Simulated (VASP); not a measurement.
# Mn3O4 (I4_1/amd) in VASP: single point with r2SCAN

Aim: the single point of Mn3O4 with r2SCAN.

All numbers are computed with VASP 6.6.1; they aren't measurements. Logs are shortened: lines on timing, memory, paths and dates and some standing lists are left out, and cuts for length are marked.

### 1 The cell of the first run

It takes space group I4_1/amd (No. 141, tetragonal). The conventional cell has a = 5.765 Å, b = 5.765 Å, c = 9.442 Å, α = 90.00°, β = 90.00°, γ = 90.00°. Within 2.7 Å of Mn (site symmetry -4m2) lie 4 O at 2.04 Å. Mn (site symmetry 2/m) has 6 O at 1.93 to 2.28 Å within 2.6 Å. O (site symmetry m) has 4 Mn at 1.93 to 2.28 Å and 1 O at 2.56 Å within 2.6 Å.

### 2 Single point, r2SCAN

The input, POSCAR:

```
Mn3O4
1.0
   -2.8825000000      2.8825000000      4.7210000000
    2.8825000000     -2.8825000000      4.7210000000
    2.8825000000      2.8825000000     -4.7210000000
Mn O
6 8
Direct
    0.0000000000      0.0000000000      0.0000000000
    0.7500000000      0.2500000000      0.5000000000
    0.8750000000      0.6250000000      0.2500000000
    0.3750000000      0.6250000000      0.2500000000
    0.3750000000      0.6250000000      0.7500000000
    0.3750000000      0.1250000000      0.7500000000
    0.6061000000      0.3839000000      0.2222000000
    0.1339000000      0.4117000000      0.2778000000
    0.1617000000      0.3839000000      0.7778000000
    0.1339000000      0.8561000000      0.7222000000
    0.1439000000      0.8661000000      0.2778000000
    0.6161000000      0.3939000000      0.7778000000
    0.5883000000      0.8661000000      0.7222000000
    0.6161000000      0.8383000000      0.2222000000
```

The input, INCAR.step1:

```
ALGO     = Normal         # electronic algorithm
EDIFF    = 1E-4           # SCF threshold, eV
ENCUT    = 520            # plane-wave cutoff, eV
GGA      = PE             # functional
ISMEAR   = -1             # smearing method
LASPH    = T              # aspherical terms in the spheres
LCHARG   = F              # write CHGCAR
LREAL    = F              # projectors in reciprocal space
LWAVE    = T              # write WAVECAR
NBANDS   = 76             # bands
NELM     = 80             # most SCF steps
PREC     = Accurate       # precision mode
SIGMA    = 0.05           # smearing width, eV
```

The input, INCAR.step2:

```
ALGO     = Normal         # electronic algorithm
EDIFF    = 1E-7           # SCF threshold, eV
ENCUT    = 520            # plane-wave cutoff, eV
ISIF     = 2              # what is computed and relaxed
ISMEAR   = -1             # smearing method
ISTART   = 1            
LASPH    = T              # aspherical terms in the spheres
LCHARG   = F              # write CHGCAR
LMIXTAU  = T            
LREAL    = F              # projectors in reciprocal space
LWAVE    = F              # write WAVECAR
METAGGA  = R2SCAN         # meta-GGA
NBANDS   = 76             # bands
NELM     = 80             # most SCF steps
PREC     = Accurate       # precision mode
SIGMA    = 0.05           # smearing width, eV
```

The input, KPOINTS:

```
k-points
0
Gamma
  5 5 5
```

Potentials or basis: VASP PAW PBE potentials, release 64 (Mn_pv, O).

On the command line:

```bash
$ cat potpaw_PBE.64/Mn_pv/POTCAR potpaw_PBE.64/O/POTCAR > POTCAR
$ cp INCAR.step1 INCAR
$ mpirun -np 1 vasp_std > vasp.out
$ cp INCAR.step2 INCAR
$ mpirun -np 1 vasp_std > vasp.out
```

OUTCAR:

```text
EDIFF = 1E-7
   ENCUT = 520
   ISIF = 2
   ISMEAR = -1
   ISTART = 1
   LASPH = T
   LREAL = F
   METAGGA = R2SCAN
   NELM = 80
   PREC = Accurate

 ion  position               nearest neighbor table
   1  0.000  0.000  0.000-  10 2.04  11 2.04   8 2.04  13 2.04
   2  0.750  0.250  0.500-   7 2.04  12 2.04   9 2.04  14 2.04
   3  0.875  0.625  0.250-   8 1.93  14 1.93  12 1.93  10 1.93   7 2.28  11 2.28   5 2.88   5 2.88
                             6 3.12   4 3.12   4 3.12   6 3.12
   4  0.375  0.625  0.250-   7 1.93  11 1.93   9 1.93  13 1.93   8 2.28  14 2.28   6 2.88   6 2.88
                             3 3.12   5 3.12   5 3.12   3 3.12
   5  0.375  0.625  0.750-  10 1.93  12 1.93   8 1.93  14 1.93  13 2.28   9 2.28   3 2.88   3 2.88
                             6 3.12   4 3.12   6 3.12   4 3.12
   6  0.375  0.125  0.750-   9 1.93  13 1.93  11 1.93   7 1.93  12 2.28  10 2.28   4 2.88   4 2.88
                             5 3.12   5 3.12   3 3.12   3 3.12
   7  0.606  0.384  0.222-   4 1.93   6 1.93   2 2.04   3 2.28
   8  0.134  0.412  0.278-   3 1.93   5 1.93   1 2.04   4 2.28
   9  0.162  0.384  0.778-   6 1.93   4 1.93   2 2.04   5 2.28
  10  0.134  0.856  0.722-   3 1.93   5 1.93   1 2.04   6 2.28
  11  0.144  0.866  0.278-   4 1.93   6 1.93   1 2.04   3 2.28
  12  0.616  0.394  0.778-   3 1.93   5 1.93   2 2.04   6 2.28
  13  0.588  0.866  0.722-   6 1.93   4 1.93   1 2.04   5 2.28
  14  0.616  0.838  0.222-   3 1.93   5 1.93   2 2.04   4 2.28

  LATTYP: Found a body centered tetragonal cell.
 ALAT       =     5.7650000000
 C/A-ratio  =     1.6378143972

  Lattice vectors:

 A1 = (  -2.8825000000,   2.8825000000,   4.7210000000)
 A2 = (   2.8825000000,  -2.8825000000,   4.7210000000)
 A3 = (   2.8825000000,   2.8825000000,  -4.7210000000)

Analysis of symmetry for initial positions (statically):
=====================================================================
 Subroutine PRICEL returns:
 Original cell was already a primitive cell.

 Routine SETGRP: Setting up the symmetry group for a
 body centered tetragonal supercell.

 Subroutine GETGRP returns: Found 16 space group operations
 (whereof  8 operations were pure point group operations)
 out of a pool of 16 trial point group operations.

The static configuration has the point symmetry D_2d.
 The point group associated with its full space group is D_4h.

Analysis of symmetry for dynamics (positions and initial velocities):
=====================================================================
 Subroutine PRICEL returns:
 Original cell was already a primitive cell.

 Routine SETGRP: Setting up the symmetry group for a
 body centered tetragonal supercell.

 Subroutine GETGRP returns: Found 16 space group operations
 (whereof  8 operations were pure point group operations)
 out of a pool of 16 trial point group operations.

The dynamic configuration has the point symmetry D_2d.
 The point group associated with its full space group is D_4h.

 Subroutine INISYM returns: Found 16 space group operations
 (whereof  8 operations are pure point group operations),
 and found     1 'primitive' translations

----------------------------------------------------------------------------------------

                                     Primitive cell

  volume of cell :     156.9035

  direct lattice vectors                    reciprocal lattice vectors
    -2.882500000  2.882500000  4.721000000     0.000000000  0.173460538  0.105909765
     2.882500000 -2.882500000  4.721000000     0.173460538  0.000000000  0.105909765
     2.882500000  2.882500000 -4.721000000     0.173460538  0.173460538  0.000000000

  length of vectors
     6.237423627  6.237423627  6.237423627     0.203237389  0.203237389  0.245310245

  position of ions in fractional coordinates (direct lattice)
     0.000000000  0.000000000  0.000000000
     0.750000000  0.250000000  0.500000000
     0.875000000  0.625000000  0.250000000
     0.375000000  0.625000000  0.250000000
     0.375000000  0.625000000  0.750000000
     0.375000000  0.125000000  0.750000000
     0.606100000  0.383900000  0.222200000
     0.133900000  0.411700000  0.277800000
     0.161700000  0.383900000  0.777800000
     0.133900000  0.856100000  0.722200000
     0.143900000  0.866100000  0.277800000
     0.616100000  0.393900000  0.777800000
     0.588300000  0.866100000  0.722200000
[... 31 lines left out ...]
     0.034692108  0.000000000  0.021181953     0.000000000  0.200000000 -0.000000000
     0.034692108  0.034692108  0.000000000     0.000000000  0.000000000  0.200000000

  Length of vectors
     0.040647478  0.040647478  0.049062049

  Shift w.r.t. Gamma in fractional coordinates (k-lattice)
     0.000000000  0.000000000  0.000000000

 Subroutine IBZKPT returns following result:
 ===========================================

 Found     18 irreducible k-points:

 Following reciprocal coordinates:
            Coordinates               Weight
  0.000000  0.000000  0.000000      1.000000
  0.200000  0.000000  0.000000      8.000000
  0.400000  0.000000 -0.000000      8.000000
  0.200000  0.200000  0.000000      8.000000
  0.400000  0.200000 -0.000000     16.000000
 -0.400000  0.200000  0.000000     16.000000
[... 10 lines left out ...]
 -0.400000  0.400000  0.400000      4.000000
 -0.400000 -0.400000  0.400000      2.000000
   k-points           NKPTS =     18   k-points in BZ     NKDIM =     18   number of bands    NBANDS=     76
   number of dos      NEDOS =    301   number of ions     NIONS =     14
   total plane-waves  NPLWV = 110592
   dimension x,y,z NGX =    48 NGY =   48 NGZ =   48
   dimension x,y,z NGXF=    96 NGYF=   96 NGZF=   96
   ions per type =               6   8
   NGX,Y,Z   is equivalent  to a cutoff of  12.79, 12.79, 12.79 a.u.
   NGXF,Y,Z  is equivalent  to a cutoff of  25.59, 25.59, 25.59 a.u.
 SYSTEM =  unknown system
   PREC   = accura    normal or accurate (medium, high low for compatibility)
   ISTART =      1    job   : 0-new  1-cont  2-samecut
   ICHARG =      0    charge: 1-file 2-atom 10-const
   ISPIN  =      1    spin polarized calculation?
   LNONCOLLINEAR =      F non collinear calculations
   LSORBIT =      F    spin-orbit coupling
   LASPH  =      T    aspherical Exc in radial PAW
   ENCUT  =  520.0 eV  38.22 Ry    6.18 a.u.  11.60 11.60 11.60*2*pi/ulx,y,z
   NELM   =     80;   NELMIN=  2; NELMDL=  0     # of ELM steps
   EDIFF  = 0.1E-06   stopping-criterion for ELM
   LREAL  =      F    real-space projection
   EDIFFG = 0.1E-05   stopping-criterion for IOM
   NSW    =      0    number of steps for IOM
   IBRION =     -1    ionic relax: 0-MD 1-quasi-New 2-CG
   NFREE  =      0    steps in history (QN), initial steepest desc. (CG)
   ISIF   =      2    stress and relaxation
   ISYM   =      2    0-nonsym 1-usesym 2-fastsym
   POTIM  = 0.5000    time-step for ionic-motion
   TEBEG  =    0.0;   TEEND  =   0.0 temperature during run
   PSTRESS=    0.0 pullay stress
   NELECT =     126.0000    total number of electrons
   NUPDOWN=      -1.0000    fix difference up-down
   EMIN   =  10.00;   EMAX   =-10.00  energy-range for DOS
   EFERMI =   0.00;   METHOD = LEGACY
   ISMEAR =    -1;   SIGMA  =   0.05  broadening in eV -4-tet -1-fermi 0-gaus
   EFERMI_NEDOS =   21; number of points for ismear=-14 and -15
   IALGO  =     38    algorithm
   IMIX   =      4    mixing-type and parameters
     AMIX     =   0.40;   BMIX     =  1.00
     AMIX_MAG =   1.60;   BMIX_MAG =  1.00
  volume/ion in A,a.u.               =      11.21        75.63
  Fermi-wavevector in a.u.,A,eV,Ry     =   1.521671  2.875542 31.504060  2.315483
  Thomas-Fermi vector in A             =   2.630355
   LORBIT       =      0    0 simple, 1 ext, 2 COOP (PROOUT), +10 PAW based schemes
   METAGGA = R2SCAN    functional components
   LHFCALC =     F    Hartree Fock is set to
   AEXX    =    0.0000 exact exchange contribution
   IVDW    =     0    specifies the selected vdW correction
   LEPSILON=     F    determine dielectric tensor
   LRPA    =     F    only Hartree local field effects (RPA)
 non-spin polarized calculation
  energy-cutoff  :      520.00
  volume of cell :      156.90
 maximum number of plane-waves:      4257
 NGX is ok and might be reduce to    48
   NGX = 23   NGY = 23   NGZ = 23

 number of electron     125.9999943 magnetization

 Free energy of the ion-electron system (eV)
  ---------------------------------------------------
  ext. energy  EPLUGINS =         0.00000000
  ---------------------------------------------------
  free energy    TOTEN  =      -149.44292826 eV

  energy without entropy =     -149.20862079  energy(sigma->0) =     -149.32577452

 E-fermi :   5.4966     XC(G=0): -12.0468

 val. band max:        5.4885016558   @ k =  -0.4000   0.2000   0.0000
 cond. band min:       5.4982639590   @ k =   0.0000   0.0000   0.0000
 fundamental gap:      0.0097623032
 Fermi energy:         5.4966443119

 k-point     1 :       0.0000    0.0000    0.0000
  band No.  band energies     occupation
      1     -44.8028      2.00000
      2     -44.7919      2.00000
      3     -44.6851      2.00000
      4     -44.6851      2.00000
      5     -44.5957      2.00000
      6     -44.5957      2.00000
[... 1393 lines left out ...]
     74       7.0545      0.00000
     75       7.0545      0.00000
 [bands above 75 left out]

------------------------ aborting loop because EDIFF is reached ----------------------------------------

  FORCE on cell =-STRESS in cart. coord.  units (eV):
  Direction    XX          YY          ZZ          XY          YZ          ZX
  --------------------------------------------------------------------------------------
  -------------------------------------------------------------------------------------
  Total      -17.8181237    -17.8181237    -35.3967258      0.0000000      0.0000000      0.0000000
  in kB     -181.9449172   -181.9449172   -361.4440258      0.0000000      0.0000000      0.0000000
  external PRESSURE =    -241.7779534 kB  Pullay stress =       0.0000000 kB

 VOLUME and BASIS-vectors are now :
 -----------------------------------------------------------------------------
  energy-cutoff  :      520.00
  volume of cell :      156.90
      direct lattice vectors                 reciprocal lattice vectors
    -2.882500000  2.882500000  4.721000000     0.000000000  0.173460538  0.105909765
     2.882500000 -2.882500000  4.721000000     0.173460538  0.000000000  0.105909765
     2.882500000  2.882500000 -4.721000000     0.173460538  0.173460538  0.000000000

 POSITION                                       TOTAL-FORCE (eV/Angst)
 -----------------------------------------------------------------------------------
      0.00000      0.00000      0.00000        -0.000000     -0.000000     -0.000000
      0.00000      2.88250      2.36050        -0.000000     -0.000000     -0.000000
      0.00000      1.44125      5.90125        -0.000000     -0.000000     -0.000000
      1.44125     -0.00000      3.54075        -0.000000     -0.000000     -0.000000
      2.88250      1.44125      1.18025        -0.000000     -0.000000     -0.000000
      1.44125      2.88250     -1.18025        -0.000000     -0.000000     -0.000000
      0.00000      1.28098      3.62478        -0.000000      1.605329     -0.297489
      1.60152     -0.00000      1.26428        -1.605329     -0.000000     -0.297489
      2.88250      1.60152     -1.09622        -0.000000     -1.605329     -0.297489
      4.16348      0.00000      1.26428         1.605329     -0.000000     -0.297489
      2.88250     -1.28098      3.45672        -0.000000     -1.605329      0.297489
      1.60152      2.88250      1.09622        -1.605329     -0.000000      0.297489
      2.88250      1.28098      3.45672        -0.000000      1.605329      0.297489
      1.28098      0.00000      5.81722         1.605329     -0.000000      0.297489
 -----------------------------------------------------------------------------------
    total drift:                                0.000000     -0.000000      0.000000

  FREE ENERGIE OF THE ION-ELECTRON SYSTEM (eV)
  ---------------------------------------------------
  free  energy   TOTEN  =      -149.4429282554 eV

  energy  without entropy=     -149.2086207914  energy(sigma->0) =     -149.32577452
```

It took 58 min on 1 thread of Oxide Virtual Turin-like, shared host; peak memory 0.41 GiB.

What came out:

* Free energy: -149.4429 eV
* Pressure: -24.2 GPa
* Largest force: 1.633 eV/Å
* Band gap on the k mesh: zero (bands 63 and 64 overlap by 0.09 eV)

Forces in eV/Å, atoms in the order of the input:
```
Mn   0.000  0.000  0.000
Mn   0.000  0.000  0.000
Mn   0.000  0.000  0.000
Mn   0.000  0.000  0.000
Mn   0.000  0.000  0.000
Mn   0.000  0.000  0.000
O    0.000  1.605 -0.297
O   -1.605  0.000 -0.297
O    0.000 -1.605 -0.297
O    1.605  0.000 -0.297
O    0.000 -1.605  0.297
O   -1.605  0.000  0.297
O    0.000  1.605  0.297
O    1.605  0.000  0.297
```

Stress tensor (GPa, compression positive):
```
-18.19   0.00   0.00
  0.00 -18.19   0.00
  0.00   0.00 -36.14
```

Levels at points of the mesh, in eV from the Fermi level:
```csv
k point,band 61,band 62,band 63,band 64,band 65,band 66
"(0.00, 0.00, 0.00)",-0.21,-0.17,0.00,0.00,0.10,0.10
```

Caveat: the cell stands under tension; the PAW data sets were made with another functional, which shifts forces and pressure a little; the run has no spin polarisation; semilocal functionals often make such compounds metallic where correlation or magnetic order opens a gap, which also shifts bond lengths.
